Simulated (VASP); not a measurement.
Write the native input for VASP 6.6.1 that does the following.

```yaml
Task: single point
Functional: PBEsol
Potentials_or_basis: VASP PAW PBE potentials, release 64 (Sn_d, Co)
Cutoff: 520 eV
k_mesh: 10 × 10 × 10
Occupations: gaussian, width 0.1 eV
Spin: no spin polarisation
Dipole_correction: no
Further_INCAR_settings: ALGO = Fast; EDIFF = 1e-06; NBANDS = 34
```

The structure of CoSn3 lies in POSCAR:

```
CoSn3
1.0
    4.4555349651      0.0000000000      0.0000000000
    0.0000000000      4.4555349651      0.0000000000
    0.0000000000      0.0000000000      4.4555349651
Sn Co
3 1
Direct
    0.0000000000      0.5000000000      0.5000000000
    0.5000000000      0.0000000000      0.5000000000
    0.5000000000      0.5000000000      0.0000000000
    0.0000000000      0.0000000000      0.0000000000
```

One way to write it, as run:

INCAR

```
PREC     = Accurate       # precision mode
ENCUT    = 520            # plane-wave cutoff, eV
EDIFF    = 1E-6           # SCF threshold, eV
ISMEAR   = 0              # smearing method
SIGMA    = 0.1            # smearing width, eV
LREAL    = False          # projectors in reciprocal space
LASPH    = True           # aspherical terms in the spheres
NELM     = 60             # most SCF steps
ALGO     = Fast           # electronic algorithm
ISIF     = 2              # what is computed and relaxed
LWAVE    = False          # write WAVECAR
LCHARG   = False          # write CHGCAR
GGA      = PS             # functional
NBANDS   = 34             # bands
```

KPOINTS

```
Automatic mesh
0
Gamma
  10 10 10
```

Potentials or basis: VASP PAW PBE potentials, release 64 (Sn_d, Co).

Launch:

```sh
$ cat potpaw_PBE.64/Sn_d/POTCAR potpaw_PBE.64/Co/POTCAR > POTCAR
$ mpirun -np 1 vasp_std > vasp.out
```

It gave:

The pressure is -3.8 GPa and the band gap on the k mesh is zero (an odd number of electrons rules out a gap without spin polarisation).

Caveat: the cell stands under tension; the PAW data sets were made with another functional, which shifts forces and pressure a little; spin-orbit coupling is left out, which moves the levels of the heavy elements; the run has no spin polarisation.

It took 110 s on 1 thread of AMD EPYC 9R45 96-Core Processor (Zen 5), on a shared host, peak memory 0.27 GiB.
